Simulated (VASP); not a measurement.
**AlAs: single point with PBE+D3(BJ)**

The system is AlAs, a slab with vacuum.

```xyz
4
Lattice="4.0382 0.0000 0.0000 -2.0191 3.4972 0.0000 0.0000 0.0000 18.4173" Properties=species:S:1:pos:R:3 pbc="T T T"
Al    0.0000    2.3314    4.9586
Al   -1.3461    3.8857    9.0373
As    2.0191    1.1657    4.5000
As    0.6730    2.7200    8.5786
```

This cell differs from its parent crystal: layers slid over each other.

```
Program             : VASP 6.6.1
Task                : single point
Functional          : PBE
Dispersion          : D3(BJ)
Potentials or basis : VASP PAW PBE potentials, release 64 (Al, As)
Cutoff              : 400 eV
k mesh              : 9 × 9 × 1
Occupations         : gaussian, width 0.05 eV
Spin                : no spin polarisation
```

```json
{"Largest force": "0.246 eV/Å", "Band gap on the k mesh": "0.88 eV (least direct gap 1.12 eV)", "Dispersion energy per atom": "-0.182 eV"}
```

Forces in eV/Å, atoms in the order of the input:
```
Al   0.034  0.020  0.242
Al   0.037  0.021 -0.050
As   0.017  0.010 -0.009
As  -0.088 -0.051 -0.184
```

Levels at points of the mesh, in eV from the valence-band top:
```csv
k point,band 4,band 5,band 6,band 7,band 8,band 9,band 10,band 11,band 12,band 13
"(0.00, 0.00, 0.00)",-1.77,-1.54,-1.53,-0.50,-0.49,0.88,1.90,2.81,3.78,3.79
```

It took 2.3 min on 1 thread of Intel Xeon 8481C, with other jobs on the host, peak memory 0.32 GiB.

Caveat: the cell differs from its parent crystal (layers slid over each other).
